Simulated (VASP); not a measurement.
A run of VASP 6.6.1:

INCAR

```
ALGO = Normal ; DIPOL = 0.5 0.5 0.500
EDIFF = 1E-6 ; ENCUT = 520
GGA = PE ; GGA_COMPAT = False
IDIPOL = 3 ; ISIF = 2
ISMEAR = 0 ; IVDW = 12
LASPH = True ; LCHARG = True
LDIPOL = True ; LELF = True
LREAL = False ; LVACPOTAV = True
LVHAR = True ; LWAVE = False
NBANDS = 11 ; NELM = 120
NELMDL = -8 ; PREC = Accurate
SIGMA = 0.02
```

The input KPOINTS:

```
k-points
0
Gamma
  12 12 1
```

Contents of POSCAR:

```
BN
1.0
    2.5140000000      0.0000000000      0.0000000000
   -1.2570000000      2.1771878651      0.0000000000
    0.0000000000      0.0000000000     28.0000000000
B N
1 1
Direct
    0.3333333333      0.6666666667      0.5076607143
    0.6666666667      0.3333333333      0.4923392857
```

Potentials or basis: VASP PAW PBE potentials, release 64 (B, N).

Command:

```bash
$ cat potpaw_PBE.64/B/POTCAR potpaw_PBE.64/N/POTCAR > POTCAR
$ mpirun -np 1 vasp_std > vasp.out
```

Hardware: 1 thread of Intel(R) Xeon(R) 6975P-C (Granite Rapids), with other jobs on the host.

Task: Estimate the wall time of this run.

Result: It took 32 s on 1 thread of Intel(R) Xeon(R) 6975P-C (Granite Rapids), with other jobs on the host, peak memory 0.27 GiB. Counts: scf iterations 25, k points 19.
